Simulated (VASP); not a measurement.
# LuH2 (P4_2/mnm) in VASP: further runs

The runs below take LuH2 through relaxation of cell and atoms, single point, with LDA.

Program: VASP 6.6.1. These are calculated values, not measurements. Logs are shortened: lines on timing, memory, paths and dates and some standing lists are left out, and cuts for length are marked.

**1. The cell of the first run**

The structure is tetragonal, space group P4_2/mnm (No. 136). Conventional cell: a = 4.329 Å, b = 4.329 Å, c = 3.565 Å, α = 90.00°, β = 90.00°, γ = 90.00°. Lu (site symmetry mmm) has 6 H at 2.01 to 2.07 Å within 2.7 Å. Within 2.7 Å of H (site symmetry m2m) lie 3 Lu at 2.01 to 2.07 Å and 1 H at 2.10 Å.

**2. Relaxation of cell and atoms, LDA**

Input file INCAR:

```
PREC = Accurate ; ENCUT = 600
EDIFF = 1E-7 ; ISMEAR = 0
SIGMA = 0.1 ; LREAL = F
LASPH = T ; NELM = 80
ALGO = Normal ; ISIF = 3
LWAVE = F ; LCHARG = F
GGA = CA ; IBRION = 2
NSW = 80 ; EDIFFG = -0.02
```

Input file KPOINTS:

```
regular mesh
0
Gamma
  5 5 6
```

Input file POSCAR:

```
LuH2
1.0
    4.3292816611      0.0000000000      0.0000000000
    0.0000000000      4.3292816611      0.0000000000
    0.0000000000      0.0000000000      3.5648375244
Lu H
2 4
Direct
    0.0000000000      0.0000000000      0.0000000000
    0.5000000000      0.5000000000      0.5000000000
    0.3288253247      0.3288253247      0.0000000000
    0.1711746753      0.8288253247      0.5000000000
    0.6711746753      0.6711746753      0.0000000000
    0.8288253247      0.1711746753      0.5000000000
```

Potentials or basis: VASP PAW PBE potentials, release 64 (Lu, H).

Launch:

```bash
cat potpaw_PBE.64/Lu/POTCAR potpaw_PBE.64/H/POTCAR > POTCAR
mpirun -np 1 vasp_std > vasp.out
```

OUTCAR:

```text
PREC = Accurate
   ENCUT = 600
   EDIFF = 1E-7
   ISMEAR = 0
   LREAL = F
   LASPH = T
   NELM = 80
   ISIF = 3
   GGA = CA
   IBRION = 2
   NSW = 80
   EDIFFG = -0.02

 ion  position               nearest neighbor table
   1  0.000  0.000  0.000-   3 2.01   5 2.01   4 2.07   6 2.07   4 2.07   6 2.07   2 3.54   2 3.54
                             2 3.54   2 3.54   2 3.54   2 3.54   2 3.54   2 3.54
   2  0.500  0.500  0.500-   4 2.01   6 2.01   5 2.07   3 2.07   3 2.07   5 2.07   1 3.54   1 3.54
                             1 3.54   1 3.54   1 3.54   1 3.54   1 3.54   1 3.54
   3  0.329  0.329  0.000-   1 2.01   2 2.07   2 2.07
   4  0.171  0.829  0.500-   2 2.01   1 2.07   1 2.07
   5  0.671  0.671  0.000-   1 2.01   2 2.07   2 2.07
   6  0.829  0.171  0.500-   2 2.01   1 2.07   1 2.07

  LATTYP: Found a simple tetragonal cell.
 ALAT       =     4.3292816611
 C/A-ratio  =     0.8234247165

  Lattice vectors:

 A1 = (   4.3292816611,   0.0000000000,   0.0000000000)
 A2 = (   0.0000000000,   4.3292816611,   0.0000000000)
 A3 = (   0.0000000000,   0.0000000000,   3.5648375244)

Analysis of symmetry for initial positions (statically):
=====================================================================
 Subroutine PRICEL returns:
 Original cell was already a primitive cell.

 Routine SETGRP: Setting up the symmetry group for a
 simple tetragonal supercell.

 Subroutine GETGRP returns: Found 16 space group operations
 (whereof  8 operations were pure point group operations)
 out of a pool of 16 trial point group operations.

The static configuration has the point symmetry D_2h.
 The point group associated with its full space group is D_4h.

Analysis of symmetry for dynamics (positions and initial velocities):
=====================================================================
 Subroutine PRICEL returns:
 Original cell was already a primitive cell.

 Routine SETGRP: Setting up the symmetry group for a
 simple tetragonal supercell.

 Subroutine GETGRP returns: Found 16 space group operations
 (whereof  8 operations were pure point group operations)
 out of a pool of 16 trial point group operations.

[... 170 lines left out ...]
 VOLUME and BASIS-vectors are now :
 -----------------------------------------------------------------------------
  energy-cutoff  :      600.00
  volume of cell :       66.81
      direct lattice vectors                 reciprocal lattice vectors
     4.329281661  0.000000000  0.000000000     0.230985202  0.000000000  0.000000000
     0.000000000  4.329281661  0.000000000     0.000000000  0.230985202  0.000000000
     0.000000000  0.000000000  3.564837524     0.000000000  0.000000000  0.280517693

 POSITION                                       TOTAL-FORCE (eV/Angst)
 -----------------------------------------------------------------------------------
      0.00000      0.00000      0.00000        -0.000000      0.000000      0.000000
      2.16464      2.16464      1.78242        -0.000000      0.000000      0.000000
      1.42358      1.42358      0.00000        -0.003866     -0.003866      0.000000
      0.74106      3.58822      1.78242         0.003866     -0.003866      0.000000
      2.90570      2.90570      0.00000         0.003866      0.003866     -0.000000
      3.58822      0.74106      1.78242        -0.003866      0.003866     -0.000000
 -----------------------------------------------------------------------------------
    total drift:                                0.000000      0.000000      0.000000

  FREE ENERGIE OF THE ION-ELECTRON SYSTEM (eV)
  ---------------------------------------------------
  free  energy   TOTEN  =       -26.2998340100 eV

  energy  without entropy=      -26.2900380324  energy(sigma->0) =      -26.29493602

--------------------------------------- Ionic step        2  -------------------------------------------

 number of electron      54.0000031 magnetization

 Free energy of the ion-electron system (eV)
  ---------------------------------------------------
  ext. energy  EPLUGINS =         0.00000000
  ---------------------------------------------------
  free energy    TOTEN  =       -26.30055724 eV

  energy without entropy =      -26.29078580  energy(sigma->0) =      -26.29567152

 E-fermi :   1.8632     XC(G=0): -11.0472

 val. band max:        1.8599406857   @ k =   0.2000   0.2000   0.3333
 cond. band min:       1.8807669040   @ k =   0.4000   0.0000   0.1667
 fundamental gap:      0.0208262183
 Fermi energy:         1.8631735829

 k-point     1 :       0.0000    0.0000    0.0000
  band No.  band energies     occupation
      1     -53.7632      2.00000
      2     -53.7317      2.00000
      3     -24.8483      2.00000
      4     -24.8483      2.00000
      5     -24.6091      2.00000
      6     -24.5252      2.00000
[... 829 lines left out ...]
     31       5.9914      0.00000
     32       6.1886      0.00000

------------------------ aborting loop because EDIFF is reached ----------------------------------------

  FORCE on cell =-STRESS in cart. coord.  units (eV):
  Direction    XX          YY          ZZ          XY          YZ          ZX
  --------------------------------------------------------------------------------------
  -------------------------------------------------------------------------------------
  Total        0.0559794      0.0559794     -0.0382246     -0.0000000      0.0000000      0.0000000
  in kB        1.3349576      1.3349576     -0.9115533     -0.0000000      0.0000000      0.0000000
  external PRESSURE =       0.5861206 kB  Pullay stress =       0.0000000 kB

 VOLUME and BASIS-vectors are now :
 -----------------------------------------------------------------------------
  energy-cutoff  :      600.00
  volume of cell :       67.18
      direct lattice vectors                 reciprocal lattice vectors
     4.336890189  0.000000000  0.000000000     0.230579968 -0.000000000  0.000000000
     0.000000000  4.336890189  0.000000000    -0.000000000  0.230579968  0.000000000
     0.000000000  0.000000000  3.572025157     0.000000000  0.000000000  0.279953236

 POSITION                                       TOTAL-FORCE (eV/Angst)
 -----------------------------------------------------------------------------------
      4.33689      0.00000      0.00000        -0.000000      0.000000      0.000000
      2.16845      2.16845      1.78601        -0.000000      0.000000      0.000000
      1.42589      1.42589      0.00000        -0.003715     -0.003715      0.000000
      0.74255      3.59434      1.78601         0.003715     -0.003715      0.000000
      2.91100      2.91100      3.57203         0.003715      0.003715      0.000000
      3.59434      0.74255      1.78601        -0.003715      0.003715      0.000000
 -----------------------------------------------------------------------------------
    total drift:                                0.000000      0.000000     -0.000000

  FREE ENERGIE OF THE ION-ELECTRON SYSTEM (eV)
  ---------------------------------------------------
  free  energy   TOTEN  =       -26.3005572393 eV

  energy  without entropy=      -26.2907858041  energy(sigma->0) =      -26.29567152

 reached required accuracy - stopping structural energy minimisation
```

OSZICAR:

```text
N       E                     dE             d eps       ncg     rms          rms(c)
DAV:   1     0.297250307709E+03    0.29725E+03   -0.23722E+04  2168   0.607E+03
DAV:   2     0.529725357908E+01   -0.29195E+03   -0.28545E+03  1760   0.612E+02
DAV:   3    -0.252345424040E+02   -0.30532E+02   -0.30175E+02  1928   0.138E+02
[... 19 lines left out ...]
DAV:   6    -0.263005182748E+02   -0.99447E-04   -0.46129E-04  2304   0.467E-01    0.225E-02
DAV:   7    -0.263005561662E+02   -0.37891E-04   -0.12431E-04  2960   0.914E-02    0.960E-03
DAV:   8    -0.263005568735E+02   -0.70736E-06   -0.11074E-05  2528   0.486E-02    0.258E-03
DAV:   9    -0.263005572333E+02   -0.35975E-06   -0.33113E-06  2200   0.160E-02    0.165E-03
DAV:  10    -0.263005572393E+02   -0.60390E-08   -0.40893E-07  1504   0.432E-03
   2 F= -.26300557E+02 E0= -.26295672E+02  d E =-.723229E-03
```

Run time: 1.8 min. Hardware: 1 thread of AMD EPYC 7R13 (Zen 3), shared host; peak memory 0.17 GiB.

Results:

| Property | Result |
| --- | --- |
| Free energy | -26.3006 eV |
| Relaxed volume | 11.20 Å³/atom |
| Relaxed cell | a = 4.337 Å, b = 4.337 Å, c = 3.572 Å, α = 90.00°, β = 90.00°, γ = 90.00° |
| Space group after relaxing (to 0.1 Å) | P4_2/mnm (No. 136) |
| Energy gained by relaxing | 0.1 meV/atom |
| Ionic steps | 2 |
| Pressure after relaxing | 0.1 GPa |
| Largest force after relaxing | 0.005 eV/Å |
| Band gap on the k mesh | zero (bands 27 and 28 overlap by 2.19 eV) |

Forces in eV/Å, atoms in the order of the input:
```
Lu   0.000  0.000  0.000
Lu   0.000  0.000  0.000
H   -0.004 -0.004  0.000
H    0.004 -0.004  0.000
H    0.004  0.004  0.000
H   -0.004  0.004  0.000
```

Step by step:
| step | energy change (eV) | largest force (eV/Å) | pressure (GPa) | volume (Å³) |
| --- | --- | --- | --- | --- |
| 1 | 0.0000 | 0.0055 | 0.55 | 66.81 |
| 2 | -0.0007 | 0.0053 | 0.06 | 67.18 |

Final structure:
```
CELL_PARAMETERS angstrom
4.33689 0.00000 0.00000
0.00000 4.33689 0.00000
0.00000 0.00000 3.57203
ATOMIC_POSITIONS crystal
Lu 0.00000 0.00000 0.00000
Lu 0.50000 0.50000 0.50000
H 0.32878 0.32878 0.00000
H 0.17122 0.82878 0.50000
H 0.67122 0.67122 0.00000
H 0.82878 0.17122 0.50000
```

Levels at points of the mesh, in eV from the Fermi level:
```
           k point  band 23  band 24  band 25  band 26  band 27  band 28  band 29  band 30  band 31  band 32
(0.00, 0.00, 0.00)    -4.68    -4.67    -1.54    -1.54    -1.41     0.32     1.79     2.56     2.56     5.07
(0.00, 0.00, 0.50)    -4.67    -4.67    -3.32    -3.32     1.12     1.12     1.20     1.20     2.00     2.00
```

Caveat: the PAW data sets were made with another functional, which shifts forces and pressure a little; spin-orbit coupling is left out, which moves the levels of the heavy elements.

**3. Single point, LDA**

Input file INCAR:

```
ALGO     = Normal         # electronic algorithm
EDIFF    = 1E-7           # SCF threshold, eV
ENCUT    = 520            # plane-wave cutoff, eV
GGA      = CA             # functional
ISIF     = 2              # what is computed and relaxed
ISMEAR   = 0              # smearing method
LASPH    = T              # aspherical terms in the spheres
LCHARG   = F              # write CHGCAR
LREAL    = F              # projectors in reciprocal space
LWAVE    = F              # write WAVECAR
NBANDS   = 36             # bands
NELM     = 80             # most SCF steps
PREC     = Accurate       # precision mode
SIGMA    = 0.1            # smearing width, eV
```

Input file KPOINTS:

```
k-points
0
Gamma
  5 5 6
```

Input file POSCAR:

```
LuH2
1.0
    4.3359388282      0.0000000000      0.0000000000
    0.0000000000      4.3359388282      0.0000000000
    0.0000000000      0.0000000000      3.5566551808
Lu H
2 4
Direct
    0.0000000000      0.0000000000      0.0000000000
    0.5000000000      0.5000000000      0.5000000000
    0.3281214592      0.3281214592      0.0000000000
    0.1718785408      0.8281214592      0.5000000000
    0.6718785408      0.6718785408      0.0000000000
    0.8281214592      0.1718785408      0.5000000000
```

Potentials or basis: VASP PAW PBE potentials, release 64 (Lu, H).

Launch:

```bash
cat potpaw_PBE.64/Lu/POTCAR potpaw_PBE.64/H/POTCAR > POTCAR
mpirun -np 1 vasp_std > vasp.out
```

Run time: 32 s. Hardware: 1 thread of Intel Xeon 8481C, shared host; peak memory 0.19 GiB.

It converged, with:

| Quantity | Value |
| --- | --- |
| Free energy | -26.2978 eV |
| Pressure | 0.5 GPa |
| Largest force | 0.010 eV/Å |
| Band gap on the k mesh | zero (bands 27 and 28 overlap by 2.19 eV) |

Forces on the atoms (eV/Å):
```
Lu   0.000  0.000  0.000
Lu   0.000  0.000  0.000
H    0.007  0.007  0.000
H   -0.007  0.007  0.000
H   -0.007 -0.007  0.000
H    0.007 -0.007  0.000
```

Stress tensor (GPa, compression positive):
```
0.43 0.00 0.00
0.00 0.43 0.00
0.00 0.00 0.76
```

Levels at points of the mesh, in eV from the Fermi level:
| k point | band 24 | band 25 | band 26 | band 27 | band 28 | band 29 | band 30 | band 31 |
| --- | --- | --- | --- | --- | --- | --- | --- | --- |
| (0.00, 0.00, 0.00) | -4.66 | -1.54 | -1.54 | -1.42 | 0.30 | 1.79 | 2.60 | 2.60 |
| (0.00, 0.00, 0.50) | -4.66 | -3.34 | -3.34 | 1.13 | 1.13 | 1.19 | 1.19 | 2.00 |

Caveat: the PAW data sets were made with another functional, which shifts forces and pressure a little; spin-orbit coupling is left out, which moves the levels of the heavy elements.

**4. Single point, LDA**

Input file INCAR:

```
SYSTEM = LuH2
PREC     = Accurate       ! precision mode
ENCUT    = 520            ! plane-wave cutoff, eV
EDIFF    = 1E-6           ! SCF threshold, eV
ISMEAR   = 0              ! smearing method
SIGMA    = 0.1            ! smearing width, eV
LREAL    = .False.        ! projectors in reciprocal space
LASPH    = .True.         ! aspherical terms in the spheres
NELM     = 100            ! most SCF steps
ALGO     = Normal         ! electronic algorithm
ISIF     = 2              ! what is computed and relaxed
LWAVE    = .False.        ! write WAVECAR
LCHARG   = .False.        ! write CHGCAR
GGA      = CA             ! functional
NBANDS   = 36             ! bands
```

Input file KPOINTS:

```
Automatic mesh
0
Gamma
  5 5 7
  0 0 0
```

Input file POSCAR:

```
LuH2
1.0
    4.3292816611      0.0000000000      0.0000000000
    0.0000000000      4.3292816611      0.0000000000
    0.0000000000      0.0000000000      3.5648375244
Lu H
2 4
Direct
    0.0000000000      0.0000000000      0.0000000000
    0.5000000000      0.5000000000      0.5000000000
    0.3288253247      0.3288253247      0.0000000000
    0.1711746753      0.8288253247      0.5000000000
    0.6711746753      0.6711746753      0.0000000000
    0.8288253247      0.1711746753      0.5000000000
```

Launch:

```bash
cat potpaw_PBE.64/Lu/POTCAR potpaw_PBE.64/H/POTCAR > POTCAR
mpirun -np 1 vasp_std > vasp.out
```

Wall time 41 s (1 thread of Intel Xeon (Emerald Rapids), shared host); peak memory 0.19 GiB.

It converged, with:

| Property | Result |
| --- | --- |
| Free energy | -26.2737 eV |
| Pressure | 0.5 GPa |
| Largest force | 0.008 eV/Å |
| Band gap on the k mesh | zero (bands 27 and 28 overlap by 2.00 eV) |

Forces on the atoms (eV/Å):
```
Lu   0.000  0.000  0.000
Lu   0.000  0.000  0.000
H    0.005  0.005  0.000
H   -0.005  0.005  0.000
H   -0.005 -0.005  0.000
H    0.005 -0.005  0.000
```

Stress tensor (GPa, compression positive):
```
0.40 0.00 0.00
0.00 0.40 0.00
0.00 0.00 0.76
```

Levels at points of the mesh, in eV from the Fermi level:
```tsv
k point	band 24	band 25	band 26	band 27	band 28	band 29	band 30	band 31
(0.00, 0.00, 0.00)	-4.67	-1.53	-1.53	-1.43	0.31	1.79	2.57	2.57
```

Caveat: the PAW data sets were made with another functional, which shifts forces and pressure a little; spin-orbit coupling is left out, which moves the levels of the heavy elements.

**5. Summary**

| task | cell | k mesh | cutoff (eV) | gap on the mesh (eV) | pressure (GPa) | largest force (eV/Å) |
| --- | --- | --- | --- | --- | --- | --- |
| relaxation of cell and atoms | relaxed from a = 4.329, b = 4.329, c = 3.565 Å, 6 atoms, atomic positions A | 5 × 5 × 6 | 600 | none | 0.1 | 0.01 |
| single point | a = 4.336, b = 4.336, c = 3.557 Å, 6 atoms, atomic positions B | 5 × 5 × 6 | 520 | none | 0.5 | 0.01 |
| single point | a = 4.329, b = 4.329, c = 3.565 Å, 6 atoms, atomic positions A | 5 × 5 × 7 | 520 | none | 0.5 | 0.01 |

Alike in all rows: level LDA; potentials or basis VASP PAW PBE potentials, release 64 (Lu, H); no spin polarisation; smearing gaussian 0.1 eV.

Caveats: the PAW data sets were made with another functional, which shifts forces and pressure a little; spin-orbit coupling is left out, which moves the levels of the heavy elements.

Total energies depend on the potentials used, so only differences within one code and one set of settings carry meaning.

The gap in the log of VASP goes by the Fermi energy; the results here count the filled bands.